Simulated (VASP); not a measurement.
Here is a VASP 6.6.1 calculation.

The input INCAR:

```
SYSTEM = Rb
  PREC = Accurate
  ENCUT = 520
  EDIFF = 1E-6
  ISMEAR = 0
  SIGMA = 0.15
  LREAL = .FALSE.
  LASPH = .TRUE.
  NELM = 80
  ALGO = Fast
  ISIF = 2
  LWAVE = .FALSE.
  LCHARG = .FALSE.
  GGA = PE
  NBANDS = 10
```

File KPOINTS:

```
Automatic mesh
0
G
  12 12 12
  0 0 0
```

Contents of POSCAR:

```
Rb
1.0
   -2.8060000000      2.7919700000      2.7919700000
    2.8060000000     -2.8200300000      2.8200300000
    2.8060000000      2.8200300000     -2.8200300000
Rb
1
Direct
    0.0000000000      0.0000000000      0.0000000000
```

Potentials or basis: VASP PAW PBE potentials, release 64 (Rb_sv).

Command:

```sh
$ cat potpaw_PBE.64/Rb_sv/POTCAR > POTCAR
$ mpirun -np 1 vasp_std > vasp.out
```

Question: What does it give for the pressure?

Answer: 0.1 GPa.

Question: What does it give for the band gap on the k mesh?

Answer: Zero (an odd number of electrons rules out a gap without spin polarisation).

Caveat: the cell differs from its parent crystal (strain -0.0100 x Voigt [0, 0, 0, 1, 0, 0]).

Time and hardware: the PBE single point behind this took 1.9 min of wall time on one MPI rank of AMD EPYC 9R45 (Zen 5). The host was shared, so the time is rough.
